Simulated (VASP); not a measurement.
# As in VASP: a series of runs, part 3 of 3

VASP 6.6.1. Earlier steps stand in the parts before.

## 5. Electric field gradients, PBE (volume scaled by 0.98)

INCAR reads:

```
SYSTEM = As
PREC = Accurate
ENCUT = 520
EDIFF = 1E-8
ISMEAR = -1
SIGMA = 0.05
LREAL = .False.
LASPH = .True.
NELM = 60
ALGO = Normal
ISIF = 2
LWAVE = .False.
LCHARG = .False.
GGA = PE
LEFG = .True.
NBANDS = 8
```

KPOINTS reads:

```
Automatic mesh
0
Gamma
  16 16 16
  0 0 0
```

POSCAR reads:

```
As
1.0
   -1.6726808083      1.6726808083      1.6726808083
    1.6726808083     -1.6726808083      1.6726808083
    1.6726808083      1.6726808083     -1.6726808083
As
1
Direct
    0.0000000000      0.0000000000      0.0000000000
```

Potentials or basis: VASP PAW PBE potentials, release 64 (As).

On the command line:

```bash
$ cat potpaw_PBE.64/As/POTCAR > POTCAR
$ mpirun -np 1 vasp_std > vasp.out
```

OUTCAR:

```text
SYSTEM = As
   PREC = Accurate
   ENCUT = 520
   EDIFF = 1E-8
   ISMEAR = -1
   LREAL = .False.
   LASPH = .True.
   NELM = 60
   ISIF = 2
   GGA = PE

 ion  position               nearest neighbor table
   1  0.000  0.000  0.000-

  LATTYP: Found a body centered cubic cell.
 ALAT       =     3.3453616166

  Lattice vectors:

 A1 = (  -1.6726808083,   1.6726808083,   1.6726808083)
 A2 = (   1.6726808083,  -1.6726808083,   1.6726808083)
 A3 = (   1.6726808083,   1.6726808083,  -1.6726808083)

Analysis of symmetry for initial positions (statically):
=====================================================================
 Subroutine PRICEL returns:
 Original cell was already a primitive cell.

 Routine SETGRP: Setting up the symmetry group for a
 body centered cubic supercell.

 Subroutine GETGRP returns: Found 48 space group operations
 (whereof 48 operations were pure point group operations)
 out of a pool of 48 trial point group operations.

The static configuration has the point symmetry O_h .

Analysis of symmetry for dynamics (positions and initial velocities):
=====================================================================
 Subroutine PRICEL returns:
 Original cell was already a primitive cell.

 Routine SETGRP: Setting up the symmetry group for a
 body centered cubic supercell.

 Subroutine GETGRP returns: Found 48 space group operations
 (whereof 48 operations were pure point group operations)
 out of a pool of 48 trial point group operations.

The dynamic configuration has the point symmetry O_h .

 Subroutine INISYM returns: Found 48 space group operations
 (whereof 48 operations are pure point group operations),
 and found     1 'primitive' translations
[... 153 lines left out ...]
      4      12.7014      0.00000
      5      19.7784      0.00000
      6      19.7784      0.00000
      7      19.7784      0.00000
      8      21.5756      0.00000
[... 243 lines left out ...]
 k-point    24 :       0.2500    0.1875    0.0000
  band No.  band energies     occupation
      1      -5.0681      2.00000
      2       3.3965      2.00000
      3       6.2427      1.99729
      4      10.1805      0.00000
      5      16.5261      0.00000
      6      18.4750      0.00000
      7      22.0485      0.00000
      8      24.3609      0.00000

 [... further k-points ...]

------------------------ aborting loop because EDIFF is reached ----------------------------------------

  FORCE on cell =-STRESS in cart. coord.  units (eV):
  Direction    XX          YY          ZZ          XY          YZ          ZX
  --------------------------------------------------------------------------------------
  -------------------------------------------------------------------------------------
  Total        0.2011518      0.2011518      0.2011518      0.0000000     -0.0000000     -0.0000000
  in kB       17.2161168     17.2161168     17.2161168      0.0000000     -0.0000000     -0.0000000
  external PRESSURE =      17.2161168 kB  Pullay stress =       0.0000000 kB

 VOLUME and BASIS-vectors are now :
 -----------------------------------------------------------------------------
  energy-cutoff  :      520.00
  volume of cell :       18.72
      direct lattice vectors                 reciprocal lattice vectors
    -1.672680808  1.672680808  1.672680808     0.000000000  0.298921347  0.298921347
     1.672680808 -1.672680808  1.672680808     0.298921347  0.000000000  0.298921347
     1.672680808  1.672680808 -1.672680808     0.298921347  0.298921347  0.000000000

 POSITION                                       TOTAL-FORCE (eV/Angst)
 -----------------------------------------------------------------------------------
      0.00000      0.00000      0.00000        -0.000000     -0.000000      0.000000
 -----------------------------------------------------------------------------------
    total drift:                                0.000000      0.000000      0.000000

  FREE ENERGIE OF THE ION-ELECTRON SYSTEM (eV)
  ---------------------------------------------------
  free  energy   TOTEN  =        -4.2325221544 eV

  energy  without entropy=       -4.2273693637  energy(sigma->0) =       -4.22994576

 Electric field gradients (V/A^2)
---------------------------------------------------------------------
 ion       V_xx      V_yy      V_zz      V_xy      V_xz      V_yz
---------------------------------------------------------------------
   1       0.000    -0.000    -0.000    -0.000    -0.000    -0.000
---------------------------------------------------------------------

 Electric field gradients after diagonalization (V/A^2)
 (convention: |V_zz| > |V_xx| > |V_yy|)
----------------------------------------------------------------------
 ion       V_xx      V_yy      V_zz     asymmetry (V_yy - V_xx)/ V_zz
----------------------------------------------------------------------
   1       0.000     0.000    -0.000       0.000
----------------------------------------------------------------------

           NMR quadrupolar parameters

 Cq : quadrupolar parameter    Cq=e*Q*V_zz/h
 eta: asymmetry parameters     (V_yy - V_xx)/ V_zz
 Q  : nuclear electric quadrupole moment in mb (millibarn)
----------------------------------------------------------------------
 ion       Cq(MHz)       eta       Q (mb)
----------------------------------------------------------------------
   1      -0.000       0.000       1.000
----------------------------------------------------------------------
```

It took 25 s on 1 thread of Intel Xeon 8259CL, shared host; peak memory 0.15 GiB.

What came out:

| Quantity | Value |
| --- | --- |
| Free energy | -4.2325 eV |
| Pressure | 1.7 GPa |

Caveat: without QUAD_EFG the Cq values of the log hold for a quadrupole moment of 1 mb, not for the nuclei.

## 6. Summary

```csv
cell,gap on the mesh (eV),pressure (GPa)
"a = 2.897 Å, angles 109.7, 109.7, 108.9°, 1 atom",none,1.7
"a = 2.917 Å, angles 110.1, 110.1, 108.3°, 1 atom",none,0.0
"a = 2.877 Å, angles 109.5°, 1 atom",none,3.5
"a = 2.897 Å, angles 109.5°, 1 atom",none,1.7
```

Alike in all rows: task electric field gradients; level PBE; potentials or basis VASP PAW PBE potentials, release 64 (As); no spin polarisation; k mesh 16 × 16 × 16; cutoff (eV) 520; smearing fermi-dirac 0.05 eV.

Absolute energies hang on the potentials; compare differences alone.
